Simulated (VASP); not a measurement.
Crystal: AlGaN2.

```
Al N Ga
1.0
     3.13462    0.00000    0.00000
     0.00000    6.27027    0.00000
     0.00000    0.00000    4.43289
Al N Ga
2 4 2
Direct
  0.00000 0.62218 0.99949
  0.50000 0.37782 0.49949
  0.50000 0.61832 0.75817
  0.00000 0.38168 0.25817
  0.50000 0.13100 0.74180
  0.00000 0.86900 0.24180
  0.00000 0.12779 0.00054
  0.50000 0.87221 0.50054
```

Base run:

* Program: VASP 6.6.1
* Functional: PBE
* Potentials or basis: VASP PAW PBE potentials, release 64 (Al, N, Ga_d)
* Cutoff: 600 eV
* k mesh: 8 × 4 × 6
* Occupations: fermi-dirac, width 0.02 eV
* Spin: no spin polarisation

Its results: band gap on the k mesh 2.74 eV (least direct gap 2.79 eV); pressure 5.2 GPa; largest force 0.092 eV/Å.

The run is repeated on the same cell with these changes: functional from PBE to r2SCAN; cutoff from 600 eV to 660 eV. What comes out?

Band gap on the k mesh 3.24 eV (least direct gap 3.29 eV); pressure 0.4 GPa; largest force 0.084 eV/Å.

Caveats: the cell stands under pressure (at least some runs); the PAW data sets were made with another functional, which shifts forces and pressure a little (at least some runs).

A k mesh can miss the band edges.

Wall times with 8 atoms in the input: PBE single point, 2.7 min; r2SCAN single point, 18 min. They ran on one MPI rank of virtual AMD Turin. Launch command: `mpirun -np 1 vasp_std > vasp.out`. The times give a sense of scale, and aren't a controlled comparison. The hosts were shared with other jobs.
